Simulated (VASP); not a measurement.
**Ti: single point with PBEsol**

The system is Ti.

```xyz
3
Lattice="4.6000 0.0000 0.0000 -2.3000 3.9837 0.0000 0.0000 0.0000 2.8200" Properties=species:S:1:pos:R:3 pbc="T T T"
Ti    0.0000    0.0000    0.0000
Ti    0.0000    2.6558    1.4100
Ti    2.3000    1.3279    1.4100
```

This isn't the form of Ti at room conditions, which is hcp.

```json
{"Program": "VASP 6.6.1", "Task": "single point", "Functional": "PBEsol", "Potentials or basis": "VASP PAW PBE potentials, release 64 (Ti_sv)", "Cutoff": "500 eV", "k mesh": "7 × 7 × 10", "Occupations": "methfessel-paxton, width 0.1 eV", "Spin": "no spin polarisation", "Dipole correction": "no", "Further INCAR settings": "ALGO = Normal; EDIFF = 1e-06; NBANDS = 25"}
```

| Item | Value |
| --- | --- |
| Pressure | -5.2 GPa |
| Band gap on the k mesh | zero (bands 18 and 19 overlap by 0.23 eV) |

Stress tensor (GPa, compression positive):
```
-5.73  0.00  0.00
 0.00 -5.73  0.00
 0.00  0.00 -4.01
```

Levels at points of the mesh, in eV from the Fermi level:
```csv
k point,band 16,band 17,band 18,band 19,band 20,band 21
"(0.00, 0.00, 0.00)",-0.72,-0.62,-0.62,-0.08,0.62,1.27
"(0.00, 0.00, 0.50)",-1.68,-1.60,-1.60,1.02,1.02,1.24
```

It took 48 s on 1 thread of Intel Xeon 8481C, on a shared host, peak memory 0.2 GiB.

Caveat: the cell stands under tension; the PAW data sets were made with another functional, which shifts forces and pressure a little.
